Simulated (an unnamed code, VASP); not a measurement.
**Two plane-wave programs on WBrF4**

```
W Br F
1.0
     3.64148    0.00000    0.00000
     0.00000    3.64148    0.00000
     0.00000    0.00000    6.16745
W Br F
1 1 4
Direct
  0.50000 0.50000 0.50000
  0.00000 0.00000 0.00000
  0.00000 0.00000 0.60497
  0.50000 0.50000 0.10512
  0.50000 0.50000 0.89488
  0.00000 0.00000 0.39503
```

Change from the starting cell: species swapped into the YHoC4 type (P4/mmm, No. 123).

Alike in both runs: task single point; functional PBE; k mesh 6 × 6 × 4; occupations gaussian, width 0.1 eV; collinear spin.

```csv
,VASP,unnamed code
version,VASP 6.6.1,unnamed code
potentials or method,"VASP PAW PBE potentials, release 64 (W_sv, Br, F)","scalar-relativistic, plane waves, PAW"
plane-wave cutoff (eV),520,420
valence electrons in the cell,49,49
```

The unnamed code gave:

- gap on the k mesh at the Fermi level (eV): none
- rms of the force components (eV/Å): 7.057
- net moment per atom (μB): 0.78
- size of the moment on the site where the two differ most (μB): 2.57

Problem. What did VASP give for the same quantities?

Solution. gap on the k mesh at the Fermi level (eV): none; rms of the force components (eV/Å): 7.467; net moment per atom (μB): 0.78; size of the moment on the site where the two differ most (μB): 3.32.

Site moments also hang on the region over which each program counts them. Atom by atom the forces differ by 0.412 eV/Å (rms over components). A gap of «none» marks a metal or a gap that the smearing closes. The unnamed code's warnings: no starting moments.

Neither program's run includes spin-orbit coupling.

How long it took:

|  | VASP | unnamed code |
| --- | --- | --- |
| wall time | not given | 23 s |
| run on | 1 core | 1 thread |
| processor | Intel Xeon Platinum 8488C (Sapphire Rapids) | AMD EPYC (Zen 3) |
| launch command | `mpirun -np 1 vasp_std > vasp.out` | `dft run input.yaml --threads 1 --pin off --max-ram 2560MiB --backend cpu --events-out ev --progress --plain --runs-dir out` |

Each time is that of a single run on a host shared with other jobs, which can slow it. A time includes anything else that the run computed. The unnamed code was a development build. These times show the scale of the cost.
